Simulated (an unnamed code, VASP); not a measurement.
**One calculation of NiO, two programs**

```
Ni O
1.0
     0.00000    2.08590    2.08590
     2.08590    0.00000    2.08590
     2.08590    2.08590    0.00000
Ni O
1 1
Direct
  0.00000 0.00000 0.00000
  0.50000 0.50000 0.50000
```

Alike in both runs: functional PBE; k mesh 11 × 11 × 11; occupations fermi-dirac, width 0.05 eV; collinear spin; Hubbard terms Ni d U = 5.0 eV.

```csv
,VASP,unnamed code
version,VASP 6.6.1,unnamed code
potentials or method,"VASP PAW PBE potentials, release 64 (Ni_sv_GW, O)",unnamed-code PAW
plane-wave cutoff (eV),700,420
valence electrons in the cell,24,24
task,single point,projected density of states
```

VASP gave:

* gap on the k mesh at the Fermi level (eV): 2.07
* least direct gap on the mesh (eV): 2.82
* pressure (GPa): 10.8
* net moment per atom (μB): 1.00
* size of the moment on the site where the two differ most (μB): 1.76

**Question.** What did the unnamed code give for the same quantities?

**Answer.** gap on the k mesh at the Fermi level (eV): 1.70; least direct gap on the mesh (eV): 2.43; pressure (GPa): 13.2; net moment per atom (μB): 1.00; size of the moment on the site where the two differ most (μB): 1.70.

Site moments also hang on the region over which each program counts them. The programs project onto different local orbitals, so the same U acts differently, and such runs can settle in different states.

Noted on the unnamed code's run: the magnetic or orbital state may not be the lowest; odd divisions of the mesh miss points on the zone boundary, where band edges often lie, so the gap on the mesh can be too wide.

How long it took:

|  | VASP | unnamed code |
| --- | --- | --- |
| wall time | not given | 7.2 s |
| run on | 1 core | 2 threads |
| processor | AMD EPYC 9R45 (Zen 5) | Arm Neoverse V2 |
| launch command | `mpirun -np 1 vasp_std > vasp.out` | `dft run input.yaml --threads 2 --pin off --max-ram 5632MiB --backend cpu --events-out ev --progress --plain --runs-dir out` |

Each time is that of a single run on a shared host, so it is rough. A run may also have computed things that aren't shown. The unnamed code was a development build. These times show the scale of the cost.
